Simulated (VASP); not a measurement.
# Ni3N4 (Pm-3m) in VASP: notebook

The runs below take Ni3N4 through single point, relaxation of cell and atoms, with PBE.

All numbers are computed with VASP 6.6.1; they aren't measurements. Logs are shortened: lines on timing, memory, paths and dates and some standing lists are left out, and cuts for length are marked.

### 1 The cell of the first run

Symmetry: Pm-3m, No. 221, cubic system. The conventional cell has a = 3.959 Å, b = 3.959 Å, c = 3.959 Å, α = 90.00°, β = 90.00°, γ = 90.00°. Within 2.6 Å of Ni (site symmetry 4/mmm) lie 6 N at 1.98 Å. N (site symmetry m-3m) has 6 Ni at 1.98 Å within 2.6 Å. N (site symmetry 4/mmm) has 4 Ni at 1.98 Å within 2.6 Å.

The cell was built from a structure type or drawn by symmetry, and may not be a known phase.

### 2 Single point, PBE

INCAR

```
PREC = Accurate
ENCUT = 520
EDIFF = 1E-7
ISMEAR = 0
SIGMA = 0.1
LREAL = False
LASPH = True
NELM = 60
ALGO = Normal
ISIF = 2
LWAVE = False
LCHARG = True
GGA = PE
LELF = True
LVHAR = True
NBANDS = 34
```

KPOINTS

```
Automatic mesh
0
Gamma
  10 10 10
```

POSCAR

```
Ni3N4
1.0
    3.9585286300      0.0000000000      0.0000000000
    0.0000000000      3.9585286300      0.0000000000
    0.0000000000      0.0000000000      3.9585286300
Ni N
3 4
Direct
    0.5000000000      0.5000000000      0.0000000000
    0.0000000000      0.5000000000      0.5000000000
    0.5000000000      0.0000000000      0.5000000000
    0.5000000000      0.5000000000      0.5000000000
    0.5000000000      0.0000000000      0.0000000000
    0.0000000000      0.5000000000      0.0000000000
    0.0000000000      0.0000000000      0.5000000000
```

Potentials or basis: VASP PAW PBE potentials, release 64 (Ni, N).

Command:

```bash
cat potpaw_PBE.64/Ni/POTCAR potpaw_PBE.64/N/POTCAR > POTCAR
mpirun -np 1 vasp_std > vasp.out
```

OUTCAR:

```text
PREC = Accurate
   ENCUT = 520
   EDIFF = 1E-7
   ISMEAR = 0
   LREAL = False
   LASPH = True
   NELM = 60
   ISIF = 2
   GGA = PE

 ion  position               nearest neighbor table
   1  0.500  0.500  0.000-   4 1.98   5 1.98   6 1.98   4 1.98   5 1.98   6 1.98   3 2.80   3 2.80
                             3 2.80   2 2.80   3 2.80   2 2.80   2 2.80   2 2.80
   2  0.000  0.500  0.500-   4 1.98   6 1.98   7 1.98   6 1.98   7 1.98   4 1.98   3 2.80   3 2.80
                             1 2.80   1 2.80   3 2.80   1 2.80   1 2.80   3 2.80
   3  0.500  0.000  0.500-   4 1.98   5 1.98   7 1.98   5 1.98   4 1.98   7 1.98   2 2.80   1 2.80
                             2 2.80   1 2.80   1 2.80   2 2.80   1 2.80   2 2.80
   4  0.500  0.500  0.500-   1 1.98   2 1.98   3 1.98   1 1.98   3 1.98   2 1.98
   5  0.500  0.000  0.000-   1 1.98   3 1.98   3 1.98   1 1.98
   6  0.000  0.500  0.000-   1 1.98   2 1.98   2 1.98   1 1.98
   7  0.000  0.000  0.500-   2 1.98   3 1.98   2 1.98   3 1.98

  LATTYP: Found a simple cubic cell.
 ALAT       =     3.9585286300

  Lattice vectors:

 A1 = (   3.9585286300,   0.0000000000,   0.0000000000)
 A2 = (   0.0000000000,   3.9585286300,   0.0000000000)
 A3 = (   0.0000000000,   0.0000000000,   3.9585286300)

Analysis of symmetry for initial positions (statically):
=====================================================================
 Subroutine PRICEL returns:
 Original cell was already a primitive cell.

 Routine SETGRP: Setting up the symmetry group for a
 simple cubic supercell.

 Subroutine GETGRP returns: Found 48 space group operations
 (whereof 48 operations were pure point group operations)
 out of a pool of 48 trial point group operations.

The static configuration has the point symmetry O_h .

Analysis of symmetry for dynamics (positions and initial velocities):
=====================================================================
 Subroutine PRICEL returns:
 Original cell was already a primitive cell.

 Routine SETGRP: Setting up the symmetry group for a
 simple cubic supercell.

 Subroutine GETGRP returns: Found 48 space group operations
 (whereof 48 operations were pure point group operations)
 out of a pool of 48 trial point group operations.

The dynamic configuration has the point symmetry O_h .

 Subroutine INISYM returns: Found 48 space group operations
 (whereof 48 operations are pure point group operations),
 and found     1 'primitive' translations

----------------------------------------------------------------------------------------

                                     Primitive cell

  volume of cell :      62.0299

  direct lattice vectors                    reciprocal lattice vectors
     3.958528630  0.000000000  0.000000000     0.252619115  0.000000000  0.000000000
     0.000000000  3.958528630  0.000000000     0.000000000  0.252619115  0.000000000
     0.000000000  0.000000000  3.958528630     0.000000000  0.000000000  0.252619115

  length of vectors
     3.958528630  3.958528630  3.958528630     0.252619115  0.252619115  0.252619115

  position of ions in fractional coordinates (direct lattice)
     0.500000000  0.500000000  0.000000000
     0.000000000  0.500000000  0.500000000
     0.500000000  0.000000000  0.500000000
     0.500000000  0.500000000  0.500000000
     0.500000000  0.000000000  0.000000000
     0.000000000  0.500000000  0.000000000
     0.000000000  0.000000000  0.500000000

  ion indices of the primitive-cell ions
   primitive index   ion index
                 1           1
                 2           2
                 3           3
                 4           4
                 5           5
                 6           6
                 7           7

----------------------------------------------------------------------------------------

 KPOINTS: Automatic mesh

Automatic generation of k-mesh.
 Grid dimensions read from file:
 generate k-points for:   10   10   10

 Generating k-lattice:

  Cartesian coordinates                     Fractional coordinates (reciprocal lattice)
     0.025261912  0.000000000  0.000000000     0.100000000  0.000000000  0.000000000
     0.000000000  0.025261912  0.000000000     0.000000000  0.100000000  0.000000000
     0.000000000  0.000000000  0.025261912     0.000000000  0.000000000  0.100000000

  Length of vectors
     0.025261912  0.025261912  0.025261912

  Shift w.r.t. Gamma in fractional coordinates (k-lattice)
     0.000000000  0.000000000  0.000000000

 Subroutine IBZKPT returns following result:
 ===========================================

 Found     56 irreducible k-points:

 Following reciprocal coordinates:
            Coordinates               Weight
  0.000000  0.000000  0.000000      1.000000
  0.100000  0.000000  0.000000      6.000000
  0.200000  0.000000  0.000000      6.000000
  0.300000  0.000000  0.000000      6.000000
  0.400000  0.000000  0.000000      6.000000
  0.500000  0.000000  0.000000      3.000000
[... 16 lines left out ...]
  0.200000  0.100000  0.100000     24.000000
  0.300000  0.100000  0.100000     24.000000
 [... further k-points ...]
   k-points           NKPTS =     56   k-points in BZ     NKDIM =     56   number of bands    NBANDS=     34
   number of dos      NEDOS =    301   number of ions     NIONS =      7
   total plane-waves  NPLWV =  27000
   dimension x,y,z NGX =    30 NGY =   30 NGZ =   30
   dimension x,y,z NGXF=    60 NGYF=   60 NGZF=   60
   ions per type =               3   4
   NGX,Y,Z   is equivalent  to a cutoff of  12.60, 12.60, 12.60 a.u.
   NGXF,Y,Z  is equivalent  to a cutoff of  25.20, 25.20, 25.20 a.u.
 SYSTEM =  unknown system
   PREC   = accura    normal or accurate (medium, high low for compatibility)
   ISTART =      0    job   : 0-new  1-cont  2-samecut
   ICHARG =      2    charge: 1-file 2-atom 10-const
   ISPIN  =      1    spin polarized calculation?
   LNONCOLLINEAR =      F non collinear calculations
   LSORBIT =      F    spin-orbit coupling
   LASPH  =      T    aspherical Exc in radial PAW
   ENCUT  =  520.0 eV  38.22 Ry    6.18 a.u.   7.36  7.36  7.36*2*pi/ulx,y,z
   NELM   =     60;   NELMIN=  2; NELMDL= -5     # of ELM steps
   EDIFF  = 0.1E-06   stopping-criterion for ELM
   LREAL  =      F    real-space projection
   EDIFFG = 0.1E-05   stopping-criterion for IOM
   NSW    =      0    number of steps for IOM
   IBRION =     -1    ionic relax: 0-MD 1-quasi-New 2-CG
   NFREE  =      0    steps in history (QN), initial steepest desc. (CG)
   ISIF   =      2    stress and relaxation
   ISYM   =      2    0-nonsym 1-usesym 2-fastsym
   POTIM  = 0.5000    time-step for ionic-motion
   TEBEG  =    0.0;   TEEND  =   0.0 temperature during run
   PSTRESS=    0.0 pullay stress
   NELECT =      50.0000    total number of electrons
   NUPDOWN=      -1.0000    fix difference up-down
   EMIN   =  10.00;   EMAX   =-10.00  energy-range for DOS
   EFERMI =   0.00;   METHOD = LEGACY
   ISMEAR =     0;   SIGMA  =   0.10  broadening in eV -4-tet -1-fermi 0-gaus
   EFERMI_NEDOS =   21; number of points for ismear=-14 and -15
   IALGO  =     38    algorithm
   IMIX   =      4    mixing-type and parameters
     AMIX     =   0.40;   BMIX     =  1.00
     AMIX_MAG =   1.60;   BMIX_MAG =  1.00
  volume/ion in A,a.u.               =       8.86        59.80
  Fermi-wavevector in a.u.,A,eV,Ry     =   1.523577  2.879143 31.583021  2.321287
  Thomas-Fermi vector in A             =   2.632001
   LORBIT       =      0    0 simple, 1 ext, 2 COOP (PROOUT), +10 PAW based schemes
   GGA     = PE    functional components
   LHFCALC =     F    Hartree Fock is set to
   AEXX    =    0.0000 exact exchange contribution
   IVDW    =     0    specifies the selected vdW correction
   LEPSILON=     F    determine dielectric tensor
   LRPA    =     F    only Hartree local field effects (RPA)
 non-spin polarized calculation
 Gauss-broadening in eV      SIGMA  =   0.10
  energy-cutoff  :      520.00
  volume of cell :       62.03
 maximum number of plane-waves:      1743
 NGX is ok and might be reduce to    30
   NGX = 15   NGY = 15   NGZ = 15

 number of electron      49.9999956 magnetization

 Free energy of the ion-electron system (eV)
  ---------------------------------------------------
  ext. energy  EPLUGINS =         0.00000000
  ---------------------------------------------------
  free energy    TOTEN  =       -42.20073894 eV

  energy without entropy =      -42.16695901  energy(sigma->0) =      -42.18384898

 E-fermi :   7.4366     XC(G=0): -12.6572

 val. band max:        7.4170609343   @ k =   0.5000   0.2000   0.1000
 cond. band min:       7.4396748328   @ k =   0.5000   0.2000   0.2000
 fundamental gap:      0.0226138984
 Fermi energy:         7.4365688265

 k-point     1 :       0.0000    0.0000    0.0000
  band No.  band energies     occupation
      1      -9.7478      2.00000
      2      -7.0750      2.00000
      3      -6.3725      2.00000
      4      -6.3725      2.00000
      5       1.3731      2.00000
      6       1.3731      2.00000
[... 26 lines left out ...]
     33      16.1085      0.00000
     34      16.1085      0.00000

 k-point     2 :       0.1000    0.0000    0.0000
  band No.  band energies     occupation
      1      -9.6840      2.00000
      2      -7.0782      2.00000
      3      -6.4218      2.00000
      4      -6.3388      2.00000
      5       1.3102      2.00000
      6       1.4006      2.00000
[... 26 lines left out ...]
     33      16.2824      0.00000
     34      16.3334      0.00000

 k-point     3 :       0.2000    0.0000    0.0000
  band No.  band energies     occupation
      1      -9.4989      2.00000
      2      -7.1230      2.00000
      3      -6.5360      2.00000
      4      -6.2484      2.00000
      5       1.1870      2.00000
      6       1.4830      2.00000
[... 26 lines left out ...]
     33      16.7975      0.00000
     34      16.9740      0.00000
[... 704 lines left out ...]
 k-point    23 :       0.2000    0.1000    0.1000
  band No.  band energies     occupation
      1      -9.3743      2.00000
      2      -7.0987      2.00000
      3      -6.5184      2.00000
      4      -6.3038      2.00000
      5       1.1491      2.00000
      6       1.3560      2.00000
[... 26 lines left out ...]
     33      17.1399      0.00000
     34      17.2313      0.00000

 k-point    24 :       0.3000    0.1000    0.1000
  band No.  band energies     occupation
      1      -9.0936      2.00000
      2      -7.2376      2.00000
      3      -6.6169      2.00000
      4      -6.1831      2.00000
      5       1.0510      2.00000
      6       1.4162      2.00000
[... 26 lines left out ...]
     33      17.8687      0.00000
     34      18.0801      0.00000

 [... further k-points ...]

------------------------ aborting loop because EDIFF is reached ----------------------------------------

  FORCE on cell =-STRESS in cart. coord.  units (eV):
  Direction    XX          YY          ZZ          XY          YZ          ZX
  --------------------------------------------------------------------------------------
  -------------------------------------------------------------------------------------
  Total        0.0921403      0.0921403      0.0921403      0.0000000      0.0000000     -0.0000000
  in kB        2.3799016      2.3799016      2.3799016      0.0000000      0.0000000     -0.0000000
  external PRESSURE =       2.3799016 kB  Pullay stress =       0.0000000 kB

 VOLUME and BASIS-vectors are now :
 -----------------------------------------------------------------------------
  energy-cutoff  :      520.00
  volume of cell :       62.03
      direct lattice vectors                 reciprocal lattice vectors
     3.958528630  0.000000000  0.000000000     0.252619115  0.000000000  0.000000000
     0.000000000  3.958528630  0.000000000     0.000000000  0.252619115  0.000000000
     0.000000000  0.000000000  3.958528630     0.000000000  0.000000000  0.252619115

 POSITION                                       TOTAL-FORCE (eV/Angst)
 -----------------------------------------------------------------------------------
      1.97926      1.97926      0.00000         0.000000      0.000000      0.000000
      0.00000      1.97926      1.97926         0.000000      0.000000      0.000000
      1.97926      0.00000      1.97926         0.000000      0.000000      0.000000
      1.97926      1.97926      1.97926         0.000000      0.000000      0.000000
      1.97926      0.00000      0.00000         0.000000      0.000000      0.000000
      0.00000      1.97926      0.00000         0.000000      0.000000      0.000000
      0.00000      0.00000      1.97926         0.000000      0.000000      0.000000
 -----------------------------------------------------------------------------------
    total drift:                                0.000000      0.000000     -0.000000

  FREE ENERGIE OF THE ION-ELECTRON SYSTEM (eV)
  ---------------------------------------------------
  free  energy   TOTEN  =       -42.2007389368 eV

  energy  without entropy=      -42.1669590145  energy(sigma->0) =      -42.18384898
```

Wall time 73 s (1 thread of Intel Xeon Platinum 8559C (Emerald Rapids), shared host); peak memory 0.23 GiB.

What came out:

```yaml
Free_energy: -42.2007 eV
Pressure: 0.2 GPa
Band_gap_on_the_k_mesh: zero (bands 25 and 26 overlap by 1.92 eV)
```

Caveat: the run has no spin polarisation.

### 3 Single point, PBE

INCAR

```
SYSTEM = Ni3N4
PREC = Accurate
ENCUT = 520
EDIFF = 1E-6
ISMEAR = 0
SIGMA = 0.1
LREAL = .False.
LASPH = .True.
NELM = 60
ALGO = Normal
ISIF = 2
LWAVE = .False.
LCHARG = .False.
GGA = PE
NBANDS = 34
```

KPOINTS

```
Automatic mesh
0
Gamma
  10 10 10
  0 0 0
```

POSCAR is that of step 2.

Potentials or basis: VASP PAW PBE potentials, release 64 (Ni, N).

Command:

```bash
cat potpaw_PBE.64/Ni/POTCAR potpaw_PBE.64/N/POTCAR > POTCAR
mpirun -np 1 vasp_std > vasp.out
```

It took 73 s on 1 thread of Intel Xeon Platinum 8559C (Emerald Rapids), shared host; peak memory 0.22 GiB.

It converged, with:

- Free energy: -42.2007 eV
- Pressure: 0.2 GPa
- Band gap on the k mesh: zero (bands 25 and 26 overlap by 1.92 eV)

Levels at points of the mesh, in eV from the Fermi level:
```tsv
k point	band 22	band 23	band 24	band 25	band 26	band 27	band 28	band 29
(0.00, 0.00, 0.00)	-1.97	-1.53	-1.53	-1.53	-0.91	-0.91	-0.21	0.08
(0.50, 0.00, 0.00)	-1.11	-1.11	-0.77	-0.77	-0.63	0.37	0.37	0.40
(0.50, 0.50, 0.00)	-0.61	-0.53	-0.50	-0.16	-0.16	0.28	0.49	2.95
(0.50, 0.50, 0.50)	-1.15	-0.26	1.01	1.01	3.00	3.00	3.00	3.26
```

Caveat: the run has no spin polarisation. Spin polarisation is off, so any magnetic state and its effect on volume and gap are missing.

(Continued in part 2 of 2.)
